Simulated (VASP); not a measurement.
# Ti11B24 (a cell with a defect) in VASP: single point with PBE

Aim: the single point of Ti11B24 (a cell with a defect) with PBE.

Everything below comes from runs of VASP 6.6.1. Logs are shortened: lines on timing, memory, paths and dates and some standing lists are left out, and cuts for length are marked.

## (1) The cell of the first run

The cell holds a defect, 35 atoms: a = 6.064 Å, b = 9.095 Å, c = 6.448 Å, α = 90.00°, β = 90.00°, γ = 120.00°.

## (2) Single point, PBE

INCAR reads:

```
SYSTEM = Ti11B24
PREC = Accurate
ENCUT = 420
EDIFF = 1E-6
ISMEAR = 1
SIGMA = 0.1
LREAL = Auto
LASPH = .True.
NELM = 120
ALGO = Normal
ISIF = 2
LWAVE = .False.
LCHARG = .True.
GGA = PE
LELF = .True.
LVHAR = .True.
NBANDS = 125
GGA_COMPAT = .False.
```

KPOINTS reads:

```
regular mesh
0
Gamma
  1 1 1
  0 0 0
```

POSCAR reads:

```
Ti11B24
1.0
    6.0635047500      0.0000000600      0.0000000000
   -4.5476286400      7.8767236800      0.0000000000
    0.0000000000      0.0000000000      6.4483601500
Ti B
11 24
Direct
    0.0236367047      0.0224036041     -0.0005989120
   -0.3891796473     -0.2430235025      0.4993581198
   -0.0058784547      0.3357206762     -0.0005928639
   -0.0028733150      0.3350307955      0.4993992155
    0.0051025844      0.6683796733     -0.0006550503
    0.0037575132      0.6781867965      0.4993219865
    0.5022395853      0.0091021309     -0.0005928639
    0.5019011051      0.0171398637      0.4993858787
    0.5067508577      0.3413040852     -0.0005962756
    0.5013450902      0.3370827869      0.4994271295
    0.4862939534      0.6614002449     -0.0006465210
    0.1589889844      0.2159020755      0.2530358048
    0.3289359484      0.1108491317      0.2509014637
    0.1590087457      0.2158952198      0.7456791941
    0.3288672869      0.1108083787      0.7477722844
    0.1696187312      0.5541890470      0.2559746915
    0.3350698960      0.4464865244      0.2566593617
    0.1696061917      0.5541791444      0.7428804981
    0.3351148244      0.4465323557      0.7421482189
    0.1698944883      0.8877769837      0.2510729802
    0.3443469176      0.7810284110      0.2474747010
    0.1698707875      0.8877832045      0.7477563113
    0.3443315731      0.7810275223      0.7513235749
    0.6606667505      0.2187128850      0.2479650582
    0.8319322203      0.1082981941      0.2517450890
    0.6606531846      0.2187165667      0.7507465289
    0.8319636264      0.1083350115      0.7469539368
    0.6659213824      0.5546806182      0.2507459203
    0.8349513991      0.4451609695      0.2474892783
    0.6659121573      0.5546881086      0.7480923658
    0.8349205747      0.4451324043      0.7512840299
    0.6698705968      0.8883334295      0.2128569075
    0.8466600093      0.7790249091      0.2348693257
    0.6698724036      0.8883202260      0.7859024437
    0.8466401896      0.7790180535      0.7638915764
```

Potentials or basis: VASP PAW PBE potentials, release 64 (Ti_sv, B).

Started as:

```bash
$ cat potpaw_PBE.64/Ti_sv/POTCAR potpaw_PBE.64/B/POTCAR > POTCAR
$ mpirun -np 1 vasp_gam > vasp.out
```

OUTCAR:

```text
SYSTEM = Ti11B24
   PREC = Accurate
   ENCUT = 420
   EDIFF = 1E-6
   ISMEAR = 1
   LREAL = Auto
   LASPH = .True.
   NELM = 120
   ISIF = 2
   GGA = PE

 ion  position               nearest neighbor table
   1  0.024  0.022  0.999-  12 2.24  14 2.24  13 2.28  15 2.28  32 2.32  34 2.32  25 2.35  27 2.35
                            33 2.45  35 2.45  22 2.45  20 2.45   9 2.92
   2  0.611  0.757  0.499-  32 2.13  34 2.13  33 2.17  35 2.17  21 2.38  23 2.38   8 2.76   6 2.81

   3  0.994  0.336  0.999-  29 2.33  31 2.33  24 2.37  26 2.37  18 2.39  16 2.39  25 2.42  27 2.42
                            12 2.44  14 2.44  17 2.44  19 2.44
   4  0.997  0.335  0.499-  16 2.33  18 2.33  31 2.37  29 2.37  17 2.37  19 2.37  14 2.39  12 2.39
                            27 2.40  25 2.40  26 2.40  24 2.40
   5  0.005  0.668  0.999-  35 2.28  33 2.28  22 2.37  20 2.37  31 2.38  29 2.38  23 2.39  21 2.39
                            30 2.41  28 2.41  18 2.42  16 2.42
   6  0.004  0.678  0.499-  20 2.30  22 2.30  33 2.35  35 2.35  28 2.39  30 2.39  21 2.42  23 2.42
                            16 2.42  18 2.43  29 2.45  31 2.45   2 2.81
   7  0.502  0.009  0.999-  32 2.29  34 2.29  24 2.30  26 2.30  13 2.36  15 2.36  25 2.38  27 2.38
                            20 2.39  22 2.39  21 2.41  23 2.41
   8  0.502  0.017  0.499-  26 2.27  24 2.27  15 2.30  13 2.30  27 2.36  25 2.36  20 2.37  22 2.37
                            21 2.47  23 2.47   2 2.76  10 2.91
   9  0.507  0.341  0.999-  30 2.33  28 2.33  29 2.35  31 2.35  24 2.39  26 2.39  17 2.40  19 2.40
                            13 2.43  15 2.44  12 2.45  14 2.45   1 2.92
  10  0.501  0.337  0.499-  19 2.34  17 2.34  30 2.35  28 2.35  31 2.39  29 2.39  15 2.40  13 2.40
                            14 2.40  26 2.40  12 2.40  24 2.40   8 2.91
  11  0.486  0.661  0.999-  34 2.26  32 2.26  23 2.33  21 2.33  18 2.35  16 2.35  19 2.37  17 2.37
                            30 2.41  28 2.41  35 2.43  33 2.43
  12  0.159  0.216  0.253-  25 1.72  13 1.72  17 1.82   1 2.24   4 2.39  10 2.40   3 2.44   9 2.45

  13  0.329  0.111  0.251-  12 1.72  24 1.74  20 1.76   1 2.28   8 2.30   7 2.36  10 2.40   9 2.43

  14  0.159  0.216  0.746-  27 1.72  15 1.72  19 1.82   1 2.24   4 2.39  10 2.40   3 2.44   9 2.45

  15  0.329  0.111  0.748-  14 1.72  26 1.74  22 1.76   1 2.28   8 2.30   7 2.36  10 2.40   9 2.44

  16  0.170  0.554  0.256-  17 1.72  29 1.76  21 1.79   4 2.33  11 2.35   3 2.39   5 2.42   6 2.42
[... 25 lines left out ...]
  29  0.835  0.445  0.247-  28 1.75  16 1.76  24 1.78   3 2.33   9 2.35   4 2.37   5 2.38  10 2.39
                             6 2.45
  30  0.666  0.555  0.748-  19 1.74  31 1.75  35 1.77   9 2.33  10 2.35   6 2.39   5 2.41  11 2.41

  31  0.835  0.445  0.751-  30 1.75  18 1.76  26 1.78   3 2.33   9 2.35   4 2.37   5 2.38  10 2.39
                             6 2.45
  32  0.670  0.888  0.213-  21 1.72  25 1.75  33 1.80   2 2.13  11 2.26   7 2.29   1 2.32
  33  0.847  0.779  0.235-  20 1.70  28 1.77  32 1.80   2 2.17   5 2.28   6 2.35  11 2.43   1 2.45

  34  0.670  0.888  0.786-  23 1.72  27 1.75  35 1.80   2 2.13  11 2.26   7 2.29   1 2.32
  35  0.847  0.779  0.764-  22 1.70  30 1.77  34 1.80   2 2.17   5 2.28   6 2.35  11 2.43   1 2.45

  LATTYP: Found a simple monoclinic cell.
 ALAT       =     6.0635047500
 B/A-ratio  =     1.0634707840
 C/A-ratio  =     1.3228756557
 COS(beta)  =    -0.1889822365

  Lattice vectors:

 A1 = (   6.0635047500,   0.0000000600,   0.0000000000)
 A2 = (   0.0000000000,   0.0000000000,   6.4483601500)
 A3 = (  -1.5158761100,  -7.8767237400,   0.0000000000)

Analysis of symmetry for initial positions (statically):
=====================================================================
 Subroutine PRICEL returns:
 Original cell was already a primitive cell.

 Routine SETGRP: Setting up the symmetry group for a
 simple monoclinic supercell.

 Subroutine GETGRP returns: Found  1 space group operations
 (whereof  1 operations were pure point group operations)
 out of a pool of  4 trial point group operations.

The static configuration has the point symmetry C_1 .

Analysis of symmetry for dynamics (positions and initial velocities):
=====================================================================
 Subroutine PRICEL returns:
 Original cell was already a primitive cell.

 Routine SETGRP: Setting up the symmetry group for a
 simple monoclinic supercell.

 Subroutine GETGRP returns: Found  1 space group operations
 (whereof  1 operations were pure point group operations)
 out of a pool of  4 trial point group operations.

The dynamic configuration has the point symmetry C_1 .

 Subroutine INISYM returns: Found  1 space group operations
 (whereof  1 operations are pure point group operations),
 and found     1 'primitive' translations

----------------------------------------------------------------------------------------

                                     Primitive cell

  volume of cell :     307.9772

  direct lattice vectors                    reciprocal lattice vectors
     6.063504750  0.000000060  0.000000000     0.164921120  0.095217255  0.000000000
    -4.547628640  7.876723680  0.000000000    -0.000000001  0.126956338  0.000000000
     0.000000000  0.000000000  6.448360150     0.000000000  0.000000000  0.155078187

  length of vectors
     6.063504750  9.095257125  6.448360150     0.190434507  0.126956338  0.155078187

  position of ions in fractional coordinates (direct lattice)
     0.023636705  0.022403604  0.999401088
     0.610820353  0.756976497  0.499358120
     0.994121545  0.335720676  0.999407136
     0.997126685  0.335030796  0.499399215
     0.005102584  0.668379673  0.999344950
     0.003757513  0.678186797  0.499321986
[... 27 lines left out ...]
     0.669872404  0.888320226  0.785902444
     0.846640190  0.779018054  0.763891576

  ion indices of the primitive-cell ions
   primitive index   ion index
                 1           1
                 2           2
                 3           3
                 4           4
                 5           5
                 6           6
[... 27 lines left out ...]
                34          34
                35          35

----------------------------------------------------------------------------------------

 KPOINTS: regular mesh

Automatic generation of k-mesh.
 Grid dimensions read from file:
 generate k-points for:    1    1    1

 Generating k-lattice:

  Cartesian coordinates                     Fractional coordinates (reciprocal lattice)
     0.164921120  0.095217255  0.000000000     1.000000000  0.000000000  0.000000000
    -0.000000001  0.126956338  0.000000000     0.000000000  1.000000000  0.000000000
     0.000000000  0.000000000  0.155078187     0.000000000  0.000000000  1.000000000

  Length of vectors
     0.190434507  0.126956338  0.155078187

  Shift w.r.t. Gamma in fractional coordinates (k-lattice)
     0.000000000  0.000000000  0.000000000

 Subroutine IBZKPT returns following result:
 ===========================================

 Found      1 irreducible k-points:

 Following reciprocal coordinates:
            Coordinates               Weight
  0.000000  0.000000  0.000000      1.000000
   k-points           NKPTS =      1   k-points in BZ     NKDIM =      1   number of bands    NBANDS=    125
   number of dos      NEDOS =    301   number of ions     NIONS =     35
   total plane-waves  NPLWV = 129024
   dimension x,y,z NGX =    42 NGY =   64 NGZ =   48
   dimension x,y,z NGXF=    84 NGYF=  128 NGZF=   96
   ions per type =              11  24
   NGX,Y,Z   is equivalent  to a cutoff of  11.52, 11.70, 12.37 a.u.
   NGXF,Y,Z  is equivalent  to a cutoff of  23.03, 23.40, 24.75 a.u.
 SYSTEM =  Ti11B24
   PREC   = accura    normal or accurate (medium, high low for compatibility)
   ISTART =      0    job   : 0-new  1-cont  2-samecut
   ICHARG =      2    charge: 1-file 2-atom 10-const
   ISPIN  =      1    spin polarized calculation?
   LNONCOLLINEAR =      F non collinear calculations
   LSORBIT =      F    spin-orbit coupling
   LASPH  =      T    aspherical Exc in radial PAW
   ENCUT  =  420.0 eV  30.87 Ry    5.56 a.u.  10.13 15.20 10.78*2*pi/ulx,y,z
   NELM   =    120;   NELMIN=  2; NELMDL= -5     # of ELM steps
   EDIFF  = 0.1E-05   stopping-criterion for ELM
   LREAL  =      T    real-space projection
   EDIFFG = 0.1E-04   stopping-criterion for IOM
   NSW    =      0    number of steps for IOM
   IBRION =     -1    ionic relax: 0-MD 1-quasi-New 2-CG
   NFREE  =      0    steps in history (QN), initial steepest desc. (CG)
   ISIF   =      2    stress and relaxation
   ISYM   =      2    0-nonsym 1-usesym 2-fastsym
   POTIM  = 0.5000    time-step for ionic-motion
   TEBEG  =    0.0;   TEEND  =   0.0 temperature during run
   PSTRESS=    0.0 pullay stress
   NELECT =     204.0000    total number of electrons
   NUPDOWN=      -1.0000    fix difference up-down
   EMIN   =  10.00;   EMAX   =-10.00  energy-range for DOS
   EFERMI =   0.00;   METHOD = LEGACY
   ISMEAR =     1;   SIGMA  =   0.10  broadening in eV -4-tet -1-fermi 0-gaus
   EFERMI_NEDOS =   21; number of points for ismear=-14 and -15
   IALGO  =     38    algorithm
   IMIX   =      4    mixing-type and parameters
     AMIX     =   0.40;   BMIX     =  1.00
     AMIX_MAG =   1.60;   BMIX_MAG =  1.00
  volume/ion in A,a.u.               =       8.80        59.38
  Fermi-wavevector in a.u.,A,eV,Ry     =   1.427070  2.696772 27.708665  2.036529
  Thomas-Fermi vector in A             =   2.547279
   LORBIT       =      0    0 simple, 1 ext, 2 COOP (PROOUT), +10 PAW based schemes
   GGA     = PE    functional components
   LHFCALC =     F    Hartree Fock is set to
   AEXX    =    0.0000 exact exchange contribution
   IVDW    =     0    specifies the selected vdW correction
   LEPSILON=     F    determine dielectric tensor
   LRPA    =     F    only Hartree local field effects (RPA)
 non-spin polarized calculation
 Methfessel and Paxton  Order N= 1 SIGMA  =   0.10
  energy-cutoff  :      420.00
  volume of cell :      307.98
 maximum number of plane-waves:      3009
 NGX is ok and might be reduce to    42
   NGX = 21   NGY = 31   NGZ = 21

 number of electron     203.9999991 magnetization

 Free energy of the ion-electron system (eV)
  ---------------------------------------------------
  ext. energy  EPLUGINS =         0.00000000
  ---------------------------------------------------
  free energy    TOTEN  =      -272.28229529 eV

  energy without entropy =     -272.30639615  energy(sigma->0) =     -272.29032891

 E-fermi :   9.0147     XC(G=0): -12.4691

 val. band max:        8.9070633015   @ k =   0.0000   0.0000   0.0000
 cond. band min:       9.1242098690   @ k =   0.0000   0.0000   0.0000
 fundamental gap:      0.2171465675
 Fermi energy:         9.0147444537

 k-point     1 :       0.0000    0.0000    0.0000
  band No.  band energies     occupation
      1     -48.0736      2.00000
      2     -47.8468      2.00000
      3     -47.7889      2.00000
      4     -47.7641      2.00000
      5     -47.7358      2.00000
      6     -47.6615      2.00000
[... 106 lines left out ...]
    113      10.7536     -0.00000
    114      10.9347     -0.00000
 [bands above 114 left out]

------------------------ aborting loop because EDIFF is reached ----------------------------------------

  FORCE on cell =-STRESS in cart. coord.  units (eV):
  Direction    XX          YY          ZZ          XY          YZ          ZX
  --------------------------------------------------------------------------------------
  -------------------------------------------------------------------------------------
  Total        6.3384171     -1.1078546     10.3537396     -0.2153010      0.0099164     -0.0148299
  in kB       32.9740866     -5.7633464     53.8628338     -1.1200515      0.0515878     -0.0771490
  external PRESSURE =      27.0245247 kB  Pullay stress =       0.0000000 kB

 VOLUME and BASIS-vectors are now :
 -----------------------------------------------------------------------------
  energy-cutoff  :      420.00
  volume of cell :      307.98
      direct lattice vectors                 reciprocal lattice vectors
     6.063504750  0.000000060  0.000000000     0.164921120  0.095217255  0.000000000
    -4.547628640  7.876723680  0.000000000    -0.000000001  0.126956338  0.000000000
     0.000000000  0.000000000  6.448360150     0.000000000  0.000000000  0.155078187

 POSITION                                       TOTAL-FORCE (eV/Angst)
 -----------------------------------------------------------------------------------
      0.04144      0.17647      6.44450         0.125466      0.199712     -0.000677
      0.26126      5.96249      3.22004        -1.617157     -4.906148     -0.001050
      4.50113      2.64438      6.44454         0.005924      0.357803      0.000354
      4.52249      2.63895      3.22031         0.331580      0.349428     -0.000198
     -3.00860      5.26464      6.44414         0.017241      0.295771      0.000611
     -3.06136      5.34189      3.21981         0.284412      0.046943      0.000416
[... 27 lines left out ...]
      0.02202      6.99705      5.06778         0.027554      0.186113     -0.608135
      1.59092      6.13611      4.92585        -0.189636      0.464269     -0.101534
 -----------------------------------------------------------------------------------
    total drift:                                0.005091      0.000960      0.000357

  FREE ENERGIE OF THE ION-ELECTRON SYSTEM (eV)
  ---------------------------------------------------
  free  energy   TOTEN  =      -272.2822952950 eV

  energy  without entropy=     -272.3063961481  energy(sigma->0) =     -272.29032891
```

Wall time 1.8 min (1 thread of Intel Xeon 8481C, shared host); peak memory 0.33 GiB.

What came out:

```yaml
Free_energy: -272.2823 eV
Pressure: 2.7 GPa
Largest_force: 5.166 eV/Å
```

Forces in eV/Å, atoms in the order of the input:
```
Ti   0.125  0.200 -0.001
Ti  -1.617 -4.906 -0.001
Ti   0.006  0.358  0.000
Ti   0.332  0.349  0.000
Ti   0.017  0.296  0.001
Ti   0.284  0.047  0.000
Ti   0.354  0.164  0.000
Ti   0.705 -0.090 -0.001
Ti   0.370  0.366  0.000
Ti  -0.039  0.391  0.001
Ti   0.230  0.170  0.000
B   -0.018 -0.102  0.049
B    0.056 -0.014  0.018
B   -0.018 -0.102 -0.050
B    0.055 -0.014 -0.019
B   -0.023  0.081  0.126
B    0.001  0.100  0.168
B   -0.023  0.081 -0.126
B    0.002  0.101 -0.166
B   -0.062  0.103 -0.106
B   -0.097  0.065 -0.079
B   -0.061  0.102  0.105
B   -0.097  0.066  0.079
B   -0.074 -0.034  0.021
B    0.070  0.211 -0.044
B   -0.074 -0.034 -0.020
B    0.071  0.211  0.043
B   -0.035  0.154 -0.044
B   -0.041  0.112 -0.058
B   -0.035  0.153  0.044
B   -0.042  0.112  0.059
B    0.027  0.187  0.609
B   -0.188  0.464  0.103
B    0.028  0.186 -0.608
B   -0.190  0.464 -0.102
```

Stress tensor (GPa, compression positive):
```
 3.30 -0.11 -0.01
-0.11 -0.58  0.01
-0.01  0.01  5.39
```

Caveat: the k points lie up to 1.06 Å⁻¹ apart, too coarse for converged energies, forces and pressures.
